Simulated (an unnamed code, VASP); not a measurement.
**GdCo3: VASP beside the unnamed code**

File INCAR:

```
PREC     = Accurate       # precision mode
ENCUT    = 520            # plane-wave cutoff, eV
EDIFF    = 1E-6           # SCF threshold, eV
ISMEAR   = 0              # smearing method
SIGMA    = 0.05           # smearing width, eV
LREAL    = F              # projectors in reciprocal space
LASPH    = T              # aspherical terms in the spheres
NELM     = 150            # most SCF steps
ALGO     = Normal         # electronic algorithm
ISIF     = 2              # what is computed and relaxed
LWAVE    = F              # write WAVECAR
LCHARG   = F              # write CHGCAR
ISPIN    = 2              # spin polarisation
MAGMOM   = 7.85 -1.41 -1.41 -1.41 # initial moments
LORBIT   = 11             # projections on sites
LMAXMIX  = 6              # l up to which the mixer works
LDAU     = T              # DFT+U
LDAUTYPE = 2            
LDAUL    = 3 -1           # shell
LDAUU    = 6 0            # U, eV
LDAUJ    = 0 0          
LDAUPRINT= 1            
GGA      = PE             # functional
NBANDS   = 34             # bands
```

File KPOINTS:

```
Automatic mesh
0
Gamma
  8 8 8
```

File POSCAR:

```
GdCo3
1.0
    3.8404696187      0.0000000000      0.0000000000
    0.0000000000      3.8404696187      0.0000000000
    0.0000000000      0.0000000000      3.8404696187
Gd Co
1 3
Direct
    0.0000000000      0.0000000000      0.0000000000
    0.0000000000      0.5000000000      0.5000000000
    0.5000000000      0.5000000000      0.0000000000
    0.5000000000      0.0000000000      0.5000000000
```

Input for the unnamed code:

```yaml
crystal:
  lattice:
    - [3.8404696187, 0.0, 0.0]
    - [0.0, 3.8404696187, 0.0]
    - [0.0, 0.0, 3.8404696187]
  atoms:
    - { symbol: Gd, position: [0.0, 0.0, 0.0], spin: 7.86 }
    - { symbol: Co, position: [0.0, 0.5, 0.5], spin: -1.42 }
    - { symbol: Co, position: [0.5, 0.5, 0.0], spin: -1.42 }
    - { symbol: Co, position: [0.5, 0.0, 0.5], spin: -1.42 }
basis:
  ecutwfc: 420
  ecutrho_ratio: 4
kpoints:
  mp_grid: { grid: [8, 8, 8] }
hamiltonian:
  xc: pbe
  hubbard:
    sites:
      - { species: Gd, l: f, u_eff: 6.0, starting_ns: start.occupation_matrices }
    ns_hold: { iters: 6 }
scf:
  occupations: { method: gaussian, width: 0.05 }
  lower_state_search: "off"
output:
  forces: true
  stress: true
  eigenvalues: true
  populations: true
  hubbard: { sites: [{ species: Gd, l: f }] }
magnetization:
  spin_polarized: true
```

Alike in both runs: task single point; functional PBE; k mesh 8 × 8 × 8; occupations gaussian, width 0.05 eV; collinear spin; Hubbard terms Gd f U = 6.0 eV.

|  | VASP | unnamed code |
| --- | --- | --- |
| version | VASP 6.6.1 | unnamed code |
| potentials or method | VASP PAW PBE potentials, release 64 (Gd, Co) | scalar-relativistic, plane waves, PAW |
| plane-wave cutoff (eV) | 520 | 420 |
| valence electrons in the cell | 45 | 69 |

```csv
,VASP,unnamed code,unnamed code less VASP
gap on the k mesh at the Fermi level (eV),none,none,-
pressure (GPa),5.3,5.4,+0.09
net moment per atom (μB),0.94,0.94,-0.003
size of the moment on the site where the two differ most (μB),7.04,7.14,+0.094
```

Site moments also hang on the region over which each program counts them. The programs project onto different local orbitals, so the same U acts differently, and such runs can settle in different states. A gap of «none» marks a metal or a gap that the smearing closes. VASP's potentials hold 45 valence electrons a cell and the unnamed code's 69, so a difference there can come from the potentials and not from the codes. The unnamed code's warnings: filled band counts differ across k points.

Neither program's run includes spin-orbit coupling.

Run times:

|  | VASP | unnamed code |
| --- | --- | --- |
| wall time | not given | 15 s |
| run on | 1 core | 2 threads |
| processor | Intel Xeon 6975P-C (Granite Rapids) | Arm Neoverse V1 |
| launch command | `mpirun -np 1 vasp_std > vasp.out` | `dft run input.yaml --threads 2 --pin off --max-ram 2662MiB --backend cpu --events-out ev --progress --plain --runs-dir out` |

Each run was timed once on a host shared with other jobs, which can slow it. A time includes anything else that the run computed. The unnamed code was a development build.
